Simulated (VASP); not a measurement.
Set up this calculation in VASP 6.6.1, as the native input.

| Quantity | Value |
| --- | --- |
| Task | relaxation of cell and atoms |
| Functional | PBE |
| Potentials or basis | VASP PAW PBE potentials, release 64 (Li_sv, V_sv) |
| Cutoff | 750 eV |
| k mesh | 12 × 12 × 12 |
| Occupations | gaussian, width 0.1 eV |
| Spin | collinear spin, ferromagnetic start |
| Starting moments | [0.0, 0.0, 0.0, 3.33] μB |
| Dipole correction | no |
| Further INCAR settings | ALGO = Normal; EDIFF = 1e-07; IBRION = 2; EDIFFG = -0.01; NSW = 100; ISIF = 3 |

The structure of Li3V lies in POSCAR:

```
Li3V
1.0
    0.0000000000      3.3188692365      3.3188692365
    3.3188692365      0.0000000000      3.3188692365
    3.3188692365      3.3188692365      0.0000000000
Li V
3 1
Direct
    0.5000000000      0.5000000000      0.5000000000
    0.2500000000      0.2500000000      0.2500000000
    0.7500000000      0.7500000000      0.7500000000
    0.0000000000      0.0000000000      0.0000000000
```

The cell was generated, and may not be a known phase.

These files were run (other wordings do the same):

INCAR

```
SYSTEM = Li3V
  PREC = Accurate
  ENCUT = 750
  EDIFF = 1E-7
  ISMEAR = 0
  SIGMA = 0.1
  LREAL = .FALSE.
  LASPH = .TRUE.
  NELM = 200
  ALGO = Normal
  ISIF = 3
  LWAVE = .FALSE.
  LCHARG = .FALSE.
  ISPIN = 2
  MAGMOM = 0 0 0 3.33
  LORBIT = 11
  LMAXMIX = 4
  GGA = PE
  IBRION = 2
  NSW = 100
  EDIFFG = -0.01
  GGA_COMPAT = .FALSE.
  NELMIN = 4
```

KPOINTS

```
regular mesh
0
G
  12 12 12
  0 0 0
```

Potentials or basis: VASP PAW PBE potentials, release 64 (Li_sv, V_sv).

Command:

```bash
$ cat potpaw_PBE.64/Li_sv/POTCAR potpaw_PBE.64/V_sv/POTCAR > POTCAR
$ mpirun -np 1 vasp_std > vasp.out
```

It gave:

```json
{"Pressure after relaxing": "-0.1 GPa", "Net moment": "4.12 μB per cell", "Site moments": "Li +0.01, +0.02 (each value once); V +2.99 μB", "Valence electrons inside the program's atomic spheres": "Li 2.08, 2.10 (each value once); V 11.34"}
```

Caveat: the relaxation stopped at its first step, so nothing moved.

Run time: 5.9 min on 1 thread of Oxide Virtual Turin-like Processor (shared host), peak memory 0.44 GiB.
